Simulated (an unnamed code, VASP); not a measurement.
CoO in VASP and in the unnamed code

File INCAR:

```
SYSTEM = CoO
PREC = Accurate
ENCUT = 700
EDIFF = 1E-6
ISMEAR = -1
SIGMA = 0.05
LREAL = .FALSE.
LASPH = .TRUE.
NELM = 200
ALGO = Normal
ISIF = 2
LWAVE = .FALSE.
LCHARG = .TRUE.
ISPIN = 2
MAGMOM = 2.5 0
LORBIT = 11
NUPDOWN = 2.5
LMAXMIX = 4
GGA = PS
LELF = .TRUE.
LVHAR = .TRUE.
NBANDS = 22
GGA_COMPAT = .FALSE.
```

KPOINTS

```
regular mesh
0
G
  10 10 10
  0 0 0
```

Contents of POSCAR:

```
CoO
1.0
   -1.5080000000      1.5080000000      2.1072475377
    1.5080000000     -1.5080000000      2.1072475377
    1.5080000000      1.5080000000     -2.1072475377
Co O
1 1
Direct
    0.0000000000      0.0000000000      0.0000000000
    0.5000000000      0.5000000000      0.0000000000
```

input.yaml

```yaml
crystal:
  lattice:
    - [-1.508, 1.508, 2.1072475377]
    - [1.508, -1.508, 2.1072475377]
    - [1.508, 1.508, -2.1072475377]
  atoms:
    - { symbol: Co, position: [0.0, 0.0, 0.0], spin: 2.5 }
    - { symbol: O, position: [0.5, 0.5, 0.0] }
hamiltonian:
  xc: pbesol
  pseudopotentials: { kind: paw }
magnetization:
  spin_polarized: true
  initial_magnetization: 2.5
  spin_locking: { lock_magnetization: hard }
kpoints:
  mp_grid: { grid: [10, 10, 10] }
scf:
  occupations: { method: fermi_dirac, width: 0.05 }
  lower_state_search: "off"
output:
  forces: true
  stress: true
  eigenvalues: true
```

Alike in both runs: task single point; functional PBEsol; k mesh 10 × 10 × 10; occupations fermi-dirac, width 0.05 eV; collinear spin; fixed moment 2.5 μB.

```csv
,VASP,unnamed code
version,VASP 6.6.1,unnamed code
potentials or method,"VASP PAW PBE potentials, release 64 (Co_sv, O)",unnamed-code PAW
plane-wave cutoff (eV),700,420
valence electrons in the cell,23,23
```

```csv
,VASP,unnamed code,unnamed code less VASP
pressure (GPa),-14.3,-13.3,+0.97
net moment per atom (μB),1.25,1.25,0.000
size of the moment on the site where the two differ most (μB),2.21,2.17,-0.037
```

VASP's potentials were made for PBE, not for PBEsol. Site moments also hang on the region over which each program counts them.

Run times:

|  | VASP | unnamed code |
| --- | --- | --- |
| wall time | not given | 5.9 s |
| run on | 1 core | 2 threads |
| processor | Intel Xeon 6975P-C (Granite Rapids) | AMD EPYC 7571 |
| launch command | `mpirun -np 1 vasp_std > vasp.out` | `dft run input.yaml --threads 2 --pin off --max-ram 5632MiB --backend cpu --events-out ev --progress --plain --runs-dir out` |

Each run was timed once on a host shared with other jobs, which can slow it. A run may also have computed things that aren't shown. The unnamed code was a development build. These times show the scale of the cost.
